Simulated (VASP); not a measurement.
Input of a VASP 6.6.1 run:

The input INCAR:

```
SYSTEM = Ti2H3
PREC = Accurate ; ENCUT = 500
EDIFF = 1E-6 ; ISMEAR = 0
SIGMA = 0.1 ; LREAL = .FALSE.
LASPH = .TRUE. ; NELM = 120
ALGO = Normal ; ISIF = 2
LWAVE = .FALSE. ; LCHARG = .FALSE.
GGA = PE ; NBANDS = 22
GGA_COMPAT = .FALSE.
```

KPOINTS

```
regular mesh
0
G
  4 4 6
  0 0 0
```

The input POSCAR:

```
Ti2H3
1.0
    3.8032270699      0.0000000000      0.0000000000
    0.0000000000      3.8032270699      0.0000000000
    0.0000000000      0.0000000000      3.5021551280
Ti H
2 3
Direct
    0.0000000000      0.5000000000      0.5000000000
    0.5000000000      0.0000000000      0.5000000000
    0.0000000000      0.0000000000      0.2910578577
    0.0000000000      0.0000000000      0.7089421423
    0.0000000000      0.0000000000      0.0000000000
```

Potentials or basis: VASP PAW PBE potentials, release 64 (Ti_sv, H).

The run is started by

```console
$ cat potpaw_PBE.64/Ti_sv/POTCAR potpaw_PBE.64/H/POTCAR > POTCAR
$ mpirun -np 1 vasp_std > vasp.out
```

Problem. Estimate the largest force.

Solution. 0.012 eV/Å.

Problem. Predict the pressure.

Solution. -0.2 GPa.

Problem. Predict the band gap on the k mesh.

Solution. Zero (an odd number of electrons rules out a gap without spin polarisation).

Stress tensor (GPa, compression positive):
```
-0.31  0.00  0.00
 0.00 -0.31  0.00
 0.00  0.00 -0.12
```

Caveat: the k points lie up to 0.41 Å⁻¹ apart, too coarse for converged energies and pressures of a metal; an odd number of electrons without spin polarisation forces a metal; a magnetic or distorted state may lie lower.

The PBE single point behind this (5 atoms in its input) took 33 s of wall time on one MPI rank of Intel Xeon 8481C. The host was shared with other jobs, which can slow a run.
